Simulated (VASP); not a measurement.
# MoS2 (P6_3/mmc) in VASP: a series of runs, part 2 of 2

VASP 6.6.1.

### Step 4. Single point, PBEsol

This run uses another cell than the first one, of 13.61 Å³/atom.

File INCAR:

```
ALGO = Normal ; EDIFF = 1E-7
ENCUT = 520 ; GGA = PS
ISIF = 2 ; ISMEAR = -1
LASPH = True ; LCHARG = True
LELF = True ; LREAL = False
LVHAR = True ; LWAVE = False
NBANDS = 35 ; NELM = 100
PREC = Accurate ; SIGMA = 0.05
```

File KPOINTS:

```
k-points
0
Gamma
  10 10 3
```

File POSCAR:

```
MoS2
1.0
    2.9616432822      0.0000000000      0.0000000000
   -1.4808216411      2.5648583193      0.0000000000
    0.0000000000      0.0000000000     10.7464811285
Mo S
2 4
Direct
    0.6666666667      0.3333333333      0.7500000000
    0.3333333333      0.6666666667      0.2500000000
    0.6666666667      0.3333333333      0.3968892140
    0.3333333333      0.6666666667      0.8968892140
    0.6666666667      0.3333333333      0.1031107860
    0.3333333333      0.6666666667      0.6031107860
```

Potentials or basis: VASP PAW PBE potentials, release 64 (Mo_sv, S).

Command:

```
$ cat potpaw_PBE.64/Mo_sv/POTCAR potpaw_PBE.64/S/POTCAR > POTCAR
$ mpirun -np 1 vasp_std > vasp.out
```

OUTCAR:

```text
EDIFF = 1E-7
   ENCUT = 520
   GGA = PS
   ISIF = 2
   ISMEAR = -1
   LASPH = True
   LREAL = False
   NELM = 100
   PREC = Accurate

 ion  position               nearest neighbor table
   1  0.667  0.333  0.750-   4 2.33   6 2.33   4 2.33   6 2.33   4 2.33   6 2.33
   2  0.333  0.667  0.250-   3 2.33   5 2.33   3 2.33   5 2.33   3 2.33   5 2.33
   3  0.667  0.333  0.397-   2 2.33   2 2.33   2 2.33
   4  0.333  0.667  0.897-   1 2.33   1 2.33   1 2.33
   5  0.667  0.333  0.103-   2 2.33   2 2.33   2 2.33
   6  0.333  0.667  0.603-   1 2.33   1 2.33   1 2.33

  LATTYP: Found a hexagonal cell.
 ALAT       =     2.9616432822
 C/A-ratio  =     3.6285535105

  Lattice vectors:

 A1 = (   2.9616432822,   0.0000000000,   0.0000000000)
 A2 = (  -1.4808216411,   2.5648583193,   0.0000000000)
 A3 = (   0.0000000000,   0.0000000000,  10.7464811285)

Analysis of symmetry for initial positions (statically):
=====================================================================
 Subroutine PRICEL returns:
 Original cell was already a primitive cell.

 Routine SETGRP: Setting up the symmetry group for a
 hexagonal supercell.

 Subroutine GETGRP returns: Found 24 space group operations
 (whereof 12 operations were pure point group operations)
 out of a pool of 24 trial point group operations.

The static configuration has the point symmetry D_3d.
 The point group associated with its full space group is D_6h.

Analysis of symmetry for dynamics (positions and initial velocities):
=====================================================================
 Subroutine PRICEL returns:
 Original cell was already a primitive cell.

 Routine SETGRP: Setting up the symmetry group for a
 hexagonal supercell.

 Subroutine GETGRP returns: Found 24 space group operations
 (whereof 12 operations were pure point group operations)
 out of a pool of 24 trial point group operations.

The dynamic configuration has the point symmetry D_3d.
 The point group associated with its full space group is D_6h.

 Subroutine INISYM returns: Found 24 space group operations
 (whereof 12 operations are pure point group operations),
 and found     1 'primitive' translations

----------------------------------------------------------------------------------------

                                     Primitive cell

  volume of cell :      81.6324

  direct lattice vectors                    reciprocal lattice vectors
     2.961643282  0.000000000  0.000000000     0.337650387  0.194942542  0.000000000
    -1.480821641  2.564858319  0.000000000     0.000000000  0.389885084  0.000000000
     0.000000000  0.000000000 10.746481128     0.000000000  0.000000000  0.093053716

  length of vectors
     2.961643282  2.961643282 10.746481128     0.389885084  0.389885084  0.093053716

  position of ions in fractional coordinates (direct lattice)
     0.666666667  0.333333333  0.750000000
     0.333333333  0.666666667  0.250000000
     0.666666667  0.333333333  0.396889214
     0.333333333  0.666666667  0.896889214
     0.666666667  0.333333333  0.103110786
     0.333333333  0.666666667  0.603110786

  ion indices of the primitive-cell ions
   primitive index   ion index
                 1           1
                 2           2
                 3           3
                 4           4
                 5           5
[... 32 lines left out ...]
  0.200000  0.000000  0.000000      6.000000
  0.300000  0.000000  0.000000      6.000000
  0.400000  0.000000  0.000000      6.000000
  0.500000  0.000000  0.000000      3.000000
[... 16 lines left out ...]
  0.300000  0.100000  0.333333     24.000000
  0.400000  0.100000  0.333333     24.000000
 [... further k-points ...]
   k-points           NKPTS =     28   k-points in BZ     NKDIM =     28   number of bands    NBANDS=     35
   number of dos      NEDOS =    301   number of ions     NIONS =      6
   total plane-waves  NPLWV =  46080
   dimension x,y,z NGX =    24 NGY =   24 NGZ =   80
   dimension x,y,z NGXF=    48 NGYF=   48 NGZF=  160
   ions per type =               2   4
   NGX,Y,Z   is equivalent  to a cutoff of  13.47, 13.47, 12.38 a.u.
   NGXF,Y,Z  is equivalent  to a cutoff of  26.94, 26.94, 24.75 a.u.
 SYSTEM =  unknown system
   PREC   = accura    normal or accurate (medium, high low for compatibility)
   ISTART =      0    job   : 0-new  1-cont  2-samecut
   ICHARG =      2    charge: 1-file 2-atom 10-const
   ISPIN  =      1    spin polarized calculation?
   LNONCOLLINEAR =      F non collinear calculations
   LSORBIT =      F    spin-orbit coupling
   LASPH  =      T    aspherical Exc in radial PAW
   ENCUT  =  520.0 eV  38.22 Ry    6.18 a.u.   5.51  5.51 19.98*2*pi/ulx,y,z
   NELM   =    100;   NELMIN=  2; NELMDL= -5     # of ELM steps
   EDIFF  = 0.1E-06   stopping-criterion for ELM
   LREAL  =      F    real-space projection
   EDIFFG = 0.1E-05   stopping-criterion for IOM
   NSW    =      0    number of steps for IOM
   IBRION =     -1    ionic relax: 0-MD 1-quasi-New 2-CG
   NFREE  =      0    steps in history (QN), initial steepest desc. (CG)
   ISIF   =      2    stress and relaxation
   ISYM   =      2    0-nonsym 1-usesym 2-fastsym
   POTIM  = 0.5000    time-step for ionic-motion
   TEBEG  =    0.0;   TEEND  =   0.0 temperature during run
   PSTRESS=    0.0 pullay stress
   NELECT =      52.0000    total number of electrons
   NUPDOWN=      -1.0000    fix difference up-down
   EMIN   =  10.00;   EMAX   =-10.00  energy-range for DOS
   EFERMI =   0.00;   METHOD = LEGACY
   ISMEAR =    -1;   SIGMA  =   0.05  broadening in eV -4-tet -1-fermi 0-gaus
   EFERMI_NEDOS =   21; number of points for ismear=-14 and -15
   IALGO  =     38    algorithm
   IMIX   =      4    mixing-type and parameters
     AMIX     =   0.40;   BMIX     =  1.00
     AMIX_MAG =   1.60;   BMIX_MAG =  1.00
  volume/ion in A,a.u.               =      13.61        91.81
  Fermi-wavevector in a.u.,A,eV,Ry     =   1.408603  2.661873 26.996152  1.984161
  Thomas-Fermi vector in A             =   2.530744
   LORBIT       =      0    0 simple, 1 ext, 2 COOP (PROOUT), +10 PAW based schemes
   GGA     = PS    functional components
   LHFCALC =     F    Hartree Fock is set to
   AEXX    =    0.0000 exact exchange contribution
   IVDW    =     0    specifies the selected vdW correction
   LEPSILON=     F    determine dielectric tensor
   LRPA    =     F    only Hartree local field effects (RPA)
 non-spin polarized calculation
  energy-cutoff  :      520.00
  volume of cell :       81.63
 maximum number of plane-waves:      2247
 NGX is ok and might be reduce to    24

 number of electron      52.0000005 magnetization

 Free energy of the ion-electron system (eV)
  ---------------------------------------------------
  ext. energy  EPLUGINS =         0.00000000
  ---------------------------------------------------
  free energy    TOTEN  =       -45.28191425 eV

  energy without entropy =      -45.27905773  energy(sigma->0) =      -45.28048599

 E-fermi :  11.8046     XC(G=0): -12.6109

 val. band max:       11.7915736599   @ k =   0.2000   0.2000   0.0000
 cond. band min:      11.8074478829   @ k =   0.0000   0.0000   0.3333
 fundamental gap:      0.0158742230
 Fermi energy:        11.8046290650

 k-point     1 :       0.0000    0.0000    0.0000
  band No.  band energies     occupation
      1     -49.8218      2.00000
      2     -49.8218      2.00000
      3     -24.1931      2.00000
      4     -24.1912      2.00000
      5     -23.6548      2.00000
      6     -23.6548      2.00000
[... 901 lines left out ...]
     34      16.0199      0.00000
     35      17.7931      0.00000

 [... further k-points ...]

------------------------ aborting loop because EDIFF is reached ----------------------------------------

  FORCE on cell =-STRESS in cart. coord.  units (eV):
  Direction    XX          YY          ZZ          XY          YZ          ZX
  --------------------------------------------------------------------------------------
  -------------------------------------------------------------------------------------
  Total       15.3171723     15.3171723     15.3497965      0.0000000      0.0000000      0.0000000
  in kB      300.6261610    300.6261610    301.2664671      0.0000000      0.0000000      0.0000000
  external PRESSURE =     300.8395963 kB  Pullay stress =       0.0000000 kB

 VOLUME and BASIS-vectors are now :
 -----------------------------------------------------------------------------
  energy-cutoff  :      520.00
  volume of cell :       81.63
      direct lattice vectors                 reciprocal lattice vectors
     2.961643282  0.000000000  0.000000000     0.337650387  0.194942542  0.000000000
    -1.480821641  2.564858319  0.000000000     0.000000000  0.389885084  0.000000000
     0.000000000  0.000000000 10.746481128     0.000000000  0.000000000  0.093053716

 POSITION                                       TOTAL-FORCE (eV/Angst)
 -----------------------------------------------------------------------------------
      1.48082      0.85495      8.05986        -0.000000     -0.000000      0.000000
     -0.00000      1.70991      2.68662         0.000000      0.000000      0.000000
      1.48082      0.85495      4.26516         0.000000      0.000000     -0.022962
     -0.00000      1.70991      9.63840         0.000000     -0.000000     -0.022962
      1.48082      0.85495      1.10808         0.000000     -0.000000      0.022962
     -0.00000      1.70991      6.48132        -0.000000      0.000000      0.022962
 -----------------------------------------------------------------------------------
    total drift:                               -0.000000      0.000000     -0.000000

  FREE ENERGIE OF THE ION-ELECTRON SYSTEM (eV)
  ---------------------------------------------------
  free  energy   TOTEN  =       -45.2819142534 eV

  energy  without entropy=      -45.2790577295  energy(sigma->0) =      -45.28048599
```

Run time: 41 s. Hardware: 1 thread of Intel Xeon 6975P-C (Granite Rapids), shared host; peak memory 0.23 GiB.

What came out:

```yaml
Free_energy: -45.2819 eV
Pressure: 30.1 GPa
Largest_force: 0.023 eV/Å
Band_gap_on_the_k_mesh: zero (bands 26 and 27 overlap by 0.26 eV)
```

Forces on the atoms (eV/Å):
```
Mo   0.000  0.000  0.000
Mo   0.000  0.000  0.000
S    0.000  0.000 -0.023
S    0.000  0.000 -0.023
S    0.000  0.000  0.023
S    0.000  0.000  0.023
```

Levels at points of the mesh, in eV from the Fermi level:
```csv
k point,band 24,band 25,band 26,band 27,band 28,band 29
"(0.00, 0.00, 0.00)",-2.21,-0.18,0.25,1.78,1.78,2.04
"(0.50, 0.00, 0.00)",-2.22,-1.90,-1.26,1.80,1.95,2.11
```

Caveat: the cell stands under pressure; the PAW data sets were made with another functional, which shifts forces and pressure a little.

### Step 5. Single point, PBEsol

This run uses another cell than the first one, of 14.35 Å³/atom.

File INCAR:

```
  ALGO = Normal
  EDIFF = 1E-6
  ENCUT = 520
  GGA = PS
  ISIF = 2
  ISMEAR = -1
  LASPH = True
  LCHARG = False
  LREAL = False
  LWAVE = False
  NBANDS = 35
  NELM = 60
  PREC = Accurate
  SIGMA = 0.05
```

KPOINTS is that of step 4.

File POSCAR:

```
MoS2
1.0
    3.0101452269      0.0000000000      0.0000000000
   -1.5050726135      2.6068622356      0.0000000000
    0.0000000000      0.0000000000     10.9711715754
Mo S
2 4
Direct
    0.6666666667      0.3333333333      0.7500000000
    0.3333333333      0.6666666667      0.2500000000
    0.6666666667      0.3333333333      0.3934117389
    0.3333333333      0.6666666667      0.8934117389
    0.6666666667      0.3333333333      0.1065882611
    0.3333333333      0.6666666667      0.6065882611
```

Potentials or basis: VASP PAW PBE potentials, release 64 (Mo_sv, S).

Command:

```
$ cat potpaw_PBE.64/Mo_sv/POTCAR potpaw_PBE.64/S/POTCAR > POTCAR
$ mpirun -np 1 vasp_std > vasp.out
```

OUTCAR:

```text
EDIFF = 1E-6
   ENCUT = 520
   GGA = PS
   ISIF = 2
   ISMEAR = -1
   LASPH = True
   LREAL = False
   NELM = 60
   PREC = Accurate

 ion  position               nearest neighbor table
   1  0.667  0.333  0.750-   4 2.34   6 2.34   4 2.34   6 2.34   4 2.34   6 2.34
   2  0.333  0.667  0.250-   3 2.34   5 2.34   3 2.34   5 2.34   3 2.34   5 2.34
   3  0.667  0.333  0.393-   2 2.34   2 2.34   2 2.34
   4  0.333  0.667  0.893-   1 2.34   1 2.34   1 2.34
   5  0.667  0.333  0.107-   2 2.34   2 2.34   2 2.34
   6  0.333  0.667  0.607-   1 2.34   1 2.34   1 2.34

[... 1120 lines left out ...]
  -------------------------------------------------------------------------------------
  Total       10.7643798     10.7643798     10.7804457     -0.0000000      0.0000000      0.0000000
  in kB      200.3277249    200.3277249    200.6267159     -0.0000000      0.0000000      0.0000000
  external PRESSURE =     200.4273886 kB  Pullay stress =       0.0000000 kB

 VOLUME and BASIS-vectors are now :
 -----------------------------------------------------------------------------
  energy-cutoff  :      520.00
  volume of cell :       86.09
      direct lattice vectors                 reciprocal lattice vectors
     3.010145227  0.000000000  0.000000000     0.332209885  0.191801467  0.000000000
    -1.505072614  2.606862236  0.000000000     0.000000000  0.383602933  0.000000000
     0.000000000  0.000000000 10.971171575     0.000000000  0.000000000  0.091147968

 POSITION                                       TOTAL-FORCE (eV/Angst)
 -----------------------------------------------------------------------------------
      1.50507      0.86895      8.22838         0.000000      0.000000     -0.000000
     -0.00000      1.73791      2.74279         0.000000     -0.000000     -0.000000
      1.50507      0.86895      4.31619        -0.000000     -0.000000     -0.014359
     -0.00000      1.73791      9.80177        -0.000000      0.000000     -0.014359
      1.50507      0.86895      1.16940        -0.000000     -0.000000      0.014359
     -0.00000      1.73791      6.65498        -0.000000      0.000000      0.014359
 -----------------------------------------------------------------------------------
    total drift:                               -0.000000      0.000000     -0.000000

  FREE ENERGIE OF THE ION-ELECTRON SYSTEM (eV)
  ---------------------------------------------------
  free  energy   TOTEN  =       -45.9785824978 eV

  energy  without entropy=      -45.9766301508  energy(sigma->0) =      -45.97760632
```

Run time: 45 s. Hardware: 1 thread of Intel Xeon 6975P-C (Granite Rapids), shared host; peak memory 0.23 GiB.

Results:

```yaml
Free_energy: -45.9786 eV
Pressure: 20.0 GPa
Largest_force: 0.014 eV/Å
Band_gap_on_the_k_mesh: 0.01 eV (least direct gap 1.46 eV)
```

Forces in eV/Å, atoms in the order of the input:
```
Mo   0.000  0.000  0.000
Mo   0.000  0.000  0.000
S    0.000  0.000 -0.014
S    0.000  0.000 -0.014
S    0.000  0.000  0.014
S    0.000  0.000  0.014
```

Levels at points of the mesh, in eV from the valence-band top:
| k point | band 23 | band 24 | band 25 | band 26 | band 27 | band 28 | band 29 | band 30 |
| --- | --- | --- | --- | --- | --- | --- | --- | --- |
| (0.00, 0.00, 0.00) | -2.40 | -2.35 | -0.56 | 0.00 | 1.74 | 1.74 | 1.87 | 1.87 |
| (0.50, 0.00, 0.00) | -2.43 | -2.25 | -1.93 | -1.52 | 1.65 | 1.68 | 1.79 | 2.49 |

Caveat: the cell stands under pressure; the smearing spreads over this small gap; the PAW data sets were made with another functional, which shifts forces and pressure a little.

### Step 6. The runs side by side

```csv
level,cell,k mesh,grid for exact exchange (PRECFOCK),share of exact exchange,screening parameter,gap on the mesh (eV),pressure (GPa),largest force (eV/Å)
HSE06,"a = 3.169, b = 3.169, c = 12.324 Å, angles 90.0, 90.0, 120.0°, 6 atoms, atomic positions A",6 × 6 × 2,Fast,0.25,0.2079 1/Å,1.46,-3.1,0.62
PBE0,"a = 3.169, b = 3.169, c = 12.324 Å, angles 90.0, 90.0, 120.0°, 6 atoms, atomic positions A",6 × 6 × 2,Fast,0.25,-,2.15,-3.2,0.61
PBEsol,"a = 2.962, b = 2.962, c = 10.746 Å, angles 90.0, 90.0, 120.0°, 6 atoms, atomic positions B",10 × 10 × 3,-,-,-,none,30.1,0.02
PBEsol,"a = 3.010, b = 3.010, c = 10.971 Å, angles 90.0, 90.0, 120.0°, 6 atoms, atomic positions C",10 × 10 × 3,-,-,-,0.01,20.0,0.01
```

Alike in all rows: task single point; potentials or basis VASP PAW PBE potentials, release 64 (Mo_sv, S); no spin polarisation; cutoff (eV) 520; smearing fermi-dirac 0.05 eV.

Caveats: the PAW data sets were made with another functional, which shifts forces and pressure a little; the cell stands under tension (at least some runs); this functional lacks dispersion, which binds layers or chains, so the pressure and a relaxed spacing across them are unreliable (at least some runs); the cell stands under pressure (at least some runs); the smearing spreads over this small gap (at least some runs).

Total energies depend on the potentials used, so only differences within one code and one set of settings carry meaning.

The gap in the log of VASP goes by the Fermi energy; the results here count the filled bands.